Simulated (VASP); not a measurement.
Write the native input for VASP 6.6.1 that does the following.

```yaml
Task: single point
Functional: PBEsol
Potentials_or_basis: VASP PAW PBE potentials, release 64 (Si, W_sv)
Cutoff: 520 eV
k_mesh: 6 × 6 × 12
Occupations: gaussian, width 0.15 eV
Spin: no spin polarisation
Dipole_correction: no
Further_INCAR_settings: ALGO = Fast; EDIFF = 1e-06; NBANDS = 61
```

The structure of Si2W3 lies in POSCAR:

```
Si2W3
1.0
    6.5824376067      0.0000000000      0.0000000000
    0.0000000000      6.5824376067      0.0000000000
    0.0000000000      0.0000000000      3.2749106405
Si W
4 6
Direct
    0.1340783106      0.6340783106     -0.0274816659
    0.8659216894      0.3659216894      0.0000000000
    0.6340783106      0.8659216894      0.0000000000
    0.3659216894      0.1340783106      0.0000000000
    0.5000000000      0.5000000000      0.0000000000
    0.0000000000      0.0000000000      0.0000000000
    0.6598576525      0.1598576525      0.5000000000
    0.3401423475      0.8401423475      0.5000000000
    0.1598576525      0.3401423475      0.5000000000
    0.8401423475      0.6598576525      0.5000000000
```

This cell differs from its parent crystal: atom 1 (Si) moved +0.090 Å towards its neighbour atom 1 (Si) at 3.275 Å.

One way to write it, as run:

INCAR

```
SYSTEM = Si2W3
PREC = Accurate
ENCUT = 520
EDIFF = 1E-6
ISMEAR = 0
SIGMA = 0.15
LREAL = .False.
LASPH = .True.
NELM = 80
ALGO = Fast
ISIF = 2
LWAVE = .False.
LCHARG = .False.
GGA = PS
NBANDS = 61
```

KPOINTS

```
regular mesh
0
Gamma
  6 6 12
  0 0 0
```

Potentials or basis: VASP PAW PBE potentials, release 64 (Si, W_sv).

Command:

```sh
$ cat potpaw_PBE.64/Si/POTCAR potpaw_PBE.64/W_sv/POTCAR > POTCAR
$ mpirun -np 1 vasp_std > vasp.out
```

It gave:

```yaml
Pressure: 0.6 GPa
Largest_force: 1.207 eV/Å
Band_gap_on_the_k_mesh: zero (bands 50 and 51 overlap by 1.71 eV)
```

Caveat: the cell differs from its parent crystal (atom 1 (Si) moved +0.090 Å towards its neighbour atom 1 (Si) at 3.275 Å); the PAW data sets were made with another functional, which shifts forces and pressure a little; spin-orbit coupling is left out, which moves the levels of the heavy elements.

Run time: 12 min on 1 thread of Intel(R) Xeon(R) 6975P-C (Granite Rapids), with other jobs on the host, peak memory 0.8 GiB.
